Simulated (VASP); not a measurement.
Li2O, 3 atoms in the cell. Symmetry: Fm-3m, No. 225, cubic system. The conventional cell has a = 4.474 Å, b = 4.474 Å, c = 4.474 Å, α = 90.00°, β = 90.00°, γ = 90.00°. Li (site symmetry -43m) has 4 O at 1.94 Å and 6 Li at 2.24 Å within 2.6 Å. Within 2.6 Å of O (site symmetry m-3m) lie 8 Li at 1.94 Å.  This cell differs from its parent crystal: functional r2SCAN, strained.

| Quantity | Value |
| --- | --- |
| Program | VASP 6.6.1 |
| Task | single point |
| Functional | r2SCAN |
| Potentials or basis | VASP PAW PBE potentials, release 64 (Li_sv, O) |
| Cutoff | 830 eV |
| k mesh | 8 × 8 × 8 |
| Occupations | gaussian, width 0.02 eV |
| Spin | no spin polarisation |
| Dipole correction | no |
| Further INCAR settings | ALGO = Normal; EDIFF = 1e-06; NBANDS = 13 |

Potentials or basis: VASP PAW PBE potentials, release 64 (Li_sv, O).

Launch:

```bash
$ cat potpaw_PBE.64/Li_sv/POTCAR potpaw_PBE.64/O/POTCAR > POTCAR
$ cp INCAR.step1 INCAR
$ mpirun -np 1 vasp_std > vasp.out
$ cp INCAR.step2 INCAR
$ mpirun -np 1 vasp_std > vasp.out
```

Hardware: 1 thread of Intel(R) Xeon(R) Platinum 8259CL CPU @ 2.50GHz (Skylake/Cascade Lake), on a shared host.

Problem. Estimate the wall time of this run.

Solution. It took 79 s on 1 thread of Intel(R) Xeon(R) Platinum 8259CL CPU @ 2.50GHz (Skylake/Cascade Lake), on a shared host, peak memory 0.16 GiB. Counts: k points 29.
